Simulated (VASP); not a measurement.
# Cd4TeO3 (I-42m) in VASP: single point with PBE

Aim: the single point of Cd4TeO3 with PBE.

Program: VASP 6.6.1. These are calculated values, not measurements. Logs are shortened: lines on timing, memory, paths and dates and some standing lists are left out, and cuts for length are marked.

### 1 The cell of the first run

The structure is tetragonal, space group I-42m (No. 121). The conventional cell has a = 5.529 Å, b = 5.529 Å, c = 10.612 Å, α = 90.00°, β = 90.00°, γ = 90.00°. Within 3.0 Å of Cd (site symmetry m) lie 3 O at 2.24 to 2.27 Å and 1 Te at 2.77 Å. Within 3.6 Å of Te (site symmetry -42m) lie 4 Cd at 2.77 Å. O (site symmetry -42m) has 4 Cd at 2.24 Å within 3.0 Å. Within 3.0 Å of O (site symmetry -4) lie 4 Cd at 2.27 Å.

### 2 Single point, PBE

The input, INCAR:

```
SYSTEM = Cd4TeO3
ALGO = Normal
EDIFF = 1E-6
ENCUT = 600
GGA = PE
GGA_COMPAT = .FALSE.
ISIF = 2
ISMEAR = 0
LASPH = .TRUE.
LCHARG = .FALSE.
LREAL = .FALSE.
LWAVE = .FALSE.
NBANDS = 46
NELM = 120
PREC = Accurate
SIGMA = 0.15
```

The input, KPOINTS:

```
k-points
0
G
  3 3 3
  0 0 0
```

The input, POSCAR:

```
Cd4TeO3
1.0
   -2.7646904659      2.7646904659      5.3059954183
    2.7646904659     -2.7646904659      5.3059954183
    2.7646904659      2.7646904659     -5.3059954183
Cd Te O
4 1 3
Direct
    0.1476550450      0.1476550450      0.5866270720
    0.5610279730      0.5610279730      0.4133729280
    0.4389720270      0.8523449550      0.0000000000
    0.8523449550      0.4389720270      0.0000000000
    0.0000000000      0.0000000000      0.0000000000
    0.5000000000      0.5000000000      0.0000000000
    0.7500000000      0.2500000000      0.5000000000
    0.2500000000      0.7500000000      0.5000000000
```

Potentials or basis: VASP PAW PBE potentials, release 64 (Cd, Te, O).

Launch:

```sh
$ cat potpaw_PBE.64/Cd/POTCAR potpaw_PBE.64/Te/POTCAR potpaw_PBE.64/O/POTCAR > POTCAR
$ mpirun -np 1 vasp_std > vasp.out
```

OUTCAR:

```text
SYSTEM = Cd4TeO3
   EDIFF = 1E-6
   ENCUT = 600
   GGA = PE
   ISIF = 2
   ISMEAR = 0
   LASPH = .TRUE.
   LREAL = .FALSE.
   NELM = 120
   PREC = Accurate

 ion  position               nearest neighbor table
   1  0.148  0.148  0.587-   6 2.24   7 2.27   8 2.27   5 2.77   2 3.23   3 3.57   4 3.57   4 3.57
                             3 3.57
   2  0.561  0.561  0.413-   6 2.24   7 2.27   8 2.27   5 2.77   1 3.23   4 3.57   3 3.57   3 3.57
                             4 3.57
   3  0.439  0.852  0.000-   6 2.24   7 2.27   8 2.27   5 2.77   4 3.23   2 3.57   1 3.57   1 3.57
                             2 3.57
   4  0.852  0.439  0.000-   6 2.24   8 2.27   7 2.27   5 2.77   3 3.23   2 3.57   1 3.57   1 3.57
                             2 3.57
   5  0.000  0.000  0.000-   2 2.77   3 2.77   4 2.77   1 2.77
   6  0.500  0.500  0.000-   1 2.24   2 2.24   3 2.24   4 2.24
   7  0.750  0.250  0.500-   1 2.27   2 2.27   4 2.27   3 2.27
   8  0.250  0.750  0.500-   1 2.27   2 2.27   3 2.27   4 2.27

  LATTYP: Found a body centered tetragonal cell.
 ALAT       =     5.5293809318
 C/A-ratio  =     1.9192005339

  Lattice vectors:

 A1 = (  -2.7646904659,   2.7646904659,   5.3059954183)
 A2 = (   2.7646904659,  -2.7646904659,   5.3059954183)
 A3 = (   2.7646904659,   2.7646904659,  -5.3059954183)

Analysis of symmetry for initial positions (statically):
=====================================================================
 Subroutine PRICEL returns:
 Original cell was already a primitive cell.

 Routine SETGRP: Setting up the symmetry group for a
 body centered tetragonal supercell.

 Subroutine GETGRP returns: Found  8 space group operations
 (whereof  8 operations were pure point group operations)
 out of a pool of 16 trial point group operations.

The static configuration has the point symmetry D_2d.

Analysis of symmetry for dynamics (positions and initial velocities):
=====================================================================
 Subroutine PRICEL returns:
 Original cell was already a primitive cell.

 Routine SETGRP: Setting up the symmetry group for a
 body centered tetragonal supercell.

 Subroutine GETGRP returns: Found  8 space group operations
 (whereof  8 operations were pure point group operations)
 out of a pool of 16 trial point group operations.

The dynamic configuration has the point symmetry D_2d.

 Subroutine INISYM returns: Found  8 space group operations
 (whereof  8 operations are pure point group operations),
 and found     1 'primitive' translations

----------------------------------------------------------------------------------------

                                     Primitive cell

  volume of cell :     162.2258

  direct lattice vectors                    reciprocal lattice vectors
    -2.764690466  2.764690466  5.305995418     0.000000000  0.180852072  0.094233025
     2.764690466 -2.764690466  5.305995418     0.180852072  0.000000000  0.094233025
     2.764690466  2.764690466 -5.305995418     0.180852072  0.180852072  0.000000000

  length of vectors
     6.590949410  6.590949410  6.590949410     0.203929731  0.203929731  0.255763453

  position of ions in fractional coordinates (direct lattice)
     0.147655045  0.147655045  0.586627072
     0.561027973  0.561027973  0.413372928
     0.438972027  0.852344955  0.000000000
     0.852344955  0.438972027  0.000000000
     0.000000000  0.000000000  0.000000000
     0.500000000  0.500000000  0.000000000
     0.750000000  0.250000000  0.500000000
     0.250000000  0.750000000  0.500000000

  ion indices of the primitive-cell ions
   primitive index   ion index
                 1           1
                 2           2
                 3           3
                 4           4
                 5           5
                 6           6
                 7           7
                 8           8

----------------------------------------------------------------------------------------

 KPOINTS: k-points

Automatic generation of k-mesh.
 Grid dimensions read from file:
 generate k-points for:    3    3    3

 Generating k-lattice:

  Cartesian coordinates                     Fractional coordinates (reciprocal lattice)
     0.000000000  0.060284024  0.031411008     0.333333333  0.000000000 -0.000000000
     0.060284024  0.000000000  0.031411008     0.000000000  0.333333333 -0.000000000
     0.060284024  0.060284024  0.000000000     0.000000000  0.000000000  0.333333333

  Length of vectors
     0.067976577  0.067976577  0.085254484

  Shift w.r.t. Gamma in fractional coordinates (k-lattice)
     0.000000000  0.000000000  0.000000000

 Subroutine IBZKPT returns following result:
 ===========================================

 Found      6 irreducible k-points:

 Following reciprocal coordinates:
            Coordinates               Weight
  0.000000  0.000000  0.000000      1.000000
  0.333333 -0.000000  0.000000      8.000000
  0.333333  0.333333  0.000000      8.000000
 -0.333333  0.333333  0.000000      4.000000
 -0.333333  0.333333  0.333333      4.000000
 -0.333333 -0.333333  0.333333      2.000000
   k-points           NKPTS =      6   k-points in BZ     NKDIM =      6   number of bands    NBANDS=     46
   number of dos      NEDOS =    301   number of ions     NIONS =      8
   total plane-waves  NPLWV = 157464
   dimension x,y,z NGX =    54 NGY =   54 NGZ =   54
   dimension x,y,z NGXF=   108 NGYF=  108 NGZF=  108
   ions per type =               4   1   3
   NGX,Y,Z   is equivalent  to a cutoff of  13.62, 13.62, 13.62 a.u.
   NGXF,Y,Z  is equivalent  to a cutoff of  27.24, 27.24, 27.24 a.u.
 SYSTEM =  Cd4TeO3
   PREC   = accura    normal or accurate (medium, high low for compatibility)
   ISTART =      0    job   : 0-new  1-cont  2-samecut
   ICHARG =      2    charge: 1-file 2-atom 10-const
   ISPIN  =      1    spin polarized calculation?
   LNONCOLLINEAR =      F non collinear calculations
   LSORBIT =      F    spin-orbit coupling
   LASPH  =      T    aspherical Exc in radial PAW
   ENCUT  =  600.0 eV  44.10 Ry    6.64 a.u.  13.16 13.16 13.16*2*pi/ulx,y,z
   NELM   =    120;   NELMIN=  2; NELMDL= -5     # of ELM steps
   EDIFF  = 0.1E-05   stopping-criterion for ELM
   LREAL  =      F    real-space projection
   EDIFFG = 0.1E-04   stopping-criterion for IOM
   NSW    =      0    number of steps for IOM
   IBRION =     -1    ionic relax: 0-MD 1-quasi-New 2-CG
   NFREE  =      0    steps in history (QN), initial steepest desc. (CG)
   ISIF   =      2    stress and relaxation
   ISYM   =      2    0-nonsym 1-usesym 2-fastsym
   POTIM  = 0.5000    time-step for ionic-motion
   TEBEG  =    0.0;   TEEND  =   0.0 temperature during run
   PSTRESS=    0.0 pullay stress
   NELECT =      72.0000    total number of electrons
   NUPDOWN=      -1.0000    fix difference up-down
   EMIN   =  10.00;   EMAX   =-10.00  energy-range for DOS
   EFERMI =   0.00;   METHOD = LEGACY
   ISMEAR =     0;   SIGMA  =   0.15  broadening in eV -4-tet -1-fermi 0-gaus
   EFERMI_NEDOS =   21; number of points for ismear=-14 and -15
   IALGO  =     38    algorithm
   IMIX   =      4    mixing-type and parameters
     AMIX     =   0.40;   BMIX     =  1.00
     AMIX_MAG =   1.60;   BMIX_MAG =  1.00
  volume/ion in A,a.u.               =      20.28       136.84
  Fermi-wavevector in a.u.,A,eV,Ry     =   1.248760  2.359815 21.216951  1.559402
  Thomas-Fermi vector in A             =   2.382832
   LORBIT       =      0    0 simple, 1 ext, 2 COOP (PROOUT), +10 PAW based schemes
   GGA     = PE    functional components
   LHFCALC =     F    Hartree Fock is set to
   AEXX    =    0.0000 exact exchange contribution
   IVDW    =     0    specifies the selected vdW correction
   LEPSILON=     F    determine dielectric tensor
   LRPA    =     F    only Hartree local field effects (RPA)
 non-spin polarized calculation
 Gauss-broadening in eV      SIGMA  =   0.15
  energy-cutoff  :      600.00
  volume of cell :      162.23
 maximum number of plane-waves:      5437
 NGX is ok and might be reduce to    54

 number of electron      71.9999999 magnetization

 Free energy of the ion-electron system (eV)
  ---------------------------------------------------
  ext. energy  EPLUGINS =         0.00000000
  ---------------------------------------------------
  free energy    TOTEN  =       -27.14009135 eV

  energy without entropy =      -27.12668558  energy(sigma->0) =      -27.13338846

 E-fermi :   1.3347     XC(G=0):  -9.7330

 val. band max:        1.2416788431   @ k =   0.0000   0.0000   0.0000
 cond. band min:       2.9491205810   @ k =   0.3333  -0.0000   0.0000
 fundamental gap:      1.7074417379
 Fermi energy:         1.3346706688

 k-point     1 :       0.0000    0.0000    0.0000
  band No.  band energies     occupation
      1     -15.4852      2.00000
      2     -15.2580      2.00000
      3     -15.1811      2.00000
      4      -9.0805      2.00000
      5      -6.3077      2.00000
      6      -6.1531      2.00000
[... 38 lines left out ...]
     45       9.5835      0.00000
     46       9.5835      0.00000

 k-point     2 :       0.3333   -0.0000    0.0000
  band No.  band energies     occupation
      1     -15.4491      2.00000
      2     -15.2567      2.00000
      3     -15.2120      2.00000
      4      -9.0310      2.00000
      5      -6.2696      2.00000
      6      -6.1440      2.00000
[... 38 lines left out ...]
     45       8.4920      0.00000
     46       8.9468      0.00000

 k-point     3 :       0.3333    0.3333    0.0000
  band No.  band energies     occupation
      1     -15.4266      2.00000
      2     -15.2573      2.00000
      3     -15.2288      2.00000
      4      -9.0087      2.00000
      5      -6.2585      2.00000
      6      -6.1353      2.00000
[... 38 lines left out ...]
     45       8.8518      0.00000
     46       9.6378      0.00000

 k-point     4 :      -0.3333    0.3333    0.0000
  band No.  band energies     occupation
      1     -15.4373      2.00000
      2     -15.2492      2.00000
      3     -15.2276      2.00000
      4      -9.0242      2.00000
      5      -6.2872      2.00000
      6      -6.1276      2.00000
[... 38 lines left out ...]
     45       8.9172      0.00000
     46       9.2991      0.00000

 k-point     5 :      -0.3333    0.3333    0.3333
  band No.  band energies     occupation
      1     -15.4259      2.00000
      2     -15.2778      2.00000
      3     -15.2112      2.00000
      4      -9.0011      2.00000
      5      -6.2382      2.00000
      6      -6.1179      2.00000
[... 38 lines left out ...]
     45       8.6145      0.00000
     46       8.9840      0.00000

 k-point     6 :      -0.3333   -0.3333    0.3333
  band No.  band energies     occupation
      1     -15.4433      2.00000
      2     -15.2939      2.00000
      3     -15.1815      2.00000
      4      -9.0264      2.00000
      5      -6.2718      2.00000
      6      -6.1124      2.00000
[... 38 lines left out ...]
     45       9.0904      0.00000
     46       9.0904      0.00000

------------------------ aborting loop because EDIFF is reached ----------------------------------------

  FORCE on cell =-STRESS in cart. coord.  units (eV):
  Direction    XX          YY          ZZ          XY          YZ          ZX
  --------------------------------------------------------------------------------------
  -------------------------------------------------------------------------------------
  Total        1.0282829      1.0282829      0.4074230      0.0000000      0.0000000      0.0000000
  in kB       10.1555470     10.1555470      4.0237982      0.0000000      0.0000000      0.0000000
  external PRESSURE =       8.1116307 kB  Pullay stress =       0.0000000 kB

 VOLUME and BASIS-vectors are now :
 -----------------------------------------------------------------------------
  energy-cutoff  :      600.00
  volume of cell :      162.23
      direct lattice vectors                 reciprocal lattice vectors
    -2.764690466  2.764690466  5.305995418     0.000000000  0.180852072  0.094233025
     2.764690466 -2.764690466  5.305995418     0.180852072  0.000000000  0.094233025
     2.764690466  2.764690466 -5.305995418     0.180852072  0.180852072  0.000000000

 POSITION                                       TOTAL-FORCE (eV/Angst)
 -----------------------------------------------------------------------------------
      1.62184      1.62184     -1.54573        -0.015241     -0.015241     -0.011421
      1.14285      1.14285      3.76027         0.015241      0.015241     -0.011421
      1.14285     -1.14285      6.85172         0.015241     -0.015241      0.011421
     -1.14285      1.14285      6.85172        -0.015241      0.015241      0.011421
      0.00000      0.00000      0.00000        -0.000000     -0.000000      0.000000
      0.00000      0.00000      5.30600        -0.000000     -0.000000      0.000000
     -0.00000      2.76469      2.65300         0.000000     -0.000000      0.000000
      2.76469     -0.00000      2.65300        -0.000000     -0.000000      0.000000
 -----------------------------------------------------------------------------------
    total drift:                               -0.000000     -0.000000      0.000000

  FREE ENERGIE OF THE ION-ELECTRON SYSTEM (eV)
  ---------------------------------------------------
  free  energy   TOTEN  =       -27.1400913459 eV

  energy  without entropy=      -27.1266855807  energy(sigma->0) =      -27.13338846
```

It took 2 min on 1 thread of Intel Xeon 8481C, shared host; peak memory 0.38 GiB.

Results:

```
Free energy            : -27.1401 eV
Pressure               : 0.8 GPa
Largest force          : 0.024 eV/Å
Band gap on the k mesh : zero (filled and empty bands touch)
```

Forces on the atoms (eV/Å):
```
Cd  -0.015 -0.015 -0.011
Cd   0.015  0.015 -0.011
Cd   0.015 -0.015  0.011
Cd  -0.015  0.015  0.011
Te   0.000  0.000  0.000
O    0.000  0.000  0.000
O    0.000  0.000  0.000
O    0.000  0.000  0.000
```

Stress tensor (GPa, compression positive):
```
1.02 0.00 0.00
0.00 1.02 0.00
0.00 0.00 0.40
```

Caveat: the k points lie up to 0.43 Å⁻¹ apart; semilocal functionals underestimate gaps, and a narrow one can read as zero; spin-orbit coupling is left out, which moves the levels of the heavy elements.

The gap in the log of VASP goes by the Fermi energy; the results here count the filled bands.